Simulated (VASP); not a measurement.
A run of VASP 6.6.1:

The input INCAR:

```
PREC = Accurate
ENCUT = 500
EDIFF = 1E-6
ISMEAR = 1
SIGMA = 0.2
LREAL = F
LASPH = T
NELM = 120
ALGO = Normal
ISIF = 2
LWAVE = F
LCHARG = F
GGA = PS
IVDW = 12
NBANDS = 24
GGA_COMPAT = F
```

File KPOINTS:

```
Automatic mesh
0
Gamma
  7 7 4
```

File POSCAR:

```
TePt
1.0
    4.1472221307      0.0000000000      0.0000000000
   -2.0736110654      3.5915992815      0.0000000000
    0.0000000000      0.0000000000      5.4939848513
Te Pt
2 2
Direct
    0.3333333333      0.6666666667      0.2500000000
    0.6666666667      0.3333333333      0.7500000000
    0.0000000000      0.0000000000      0.0000000000
    0.0000000000      0.0000000000      0.5000000000
```

Potentials or basis: VASP PAW PBE potentials, release 64 (Te, Pt).

The run is started by

```sh
$ cat potpaw_PBE.64/Te/POTCAR potpaw_PBE.64/Pt/POTCAR > POTCAR
$ mpirun -np 1 vasp_std > vasp.out
```

Hardware: 1 thread of Intel Xeon 8481C, on a shared host.

Q: How long does it take, and how much memory?

A: Wall time 42 s on 1 thread of Intel Xeon 8481C, with other jobs on the host, peak memory 0.21 GiB. Counts: scf iterations 13, k points 24.
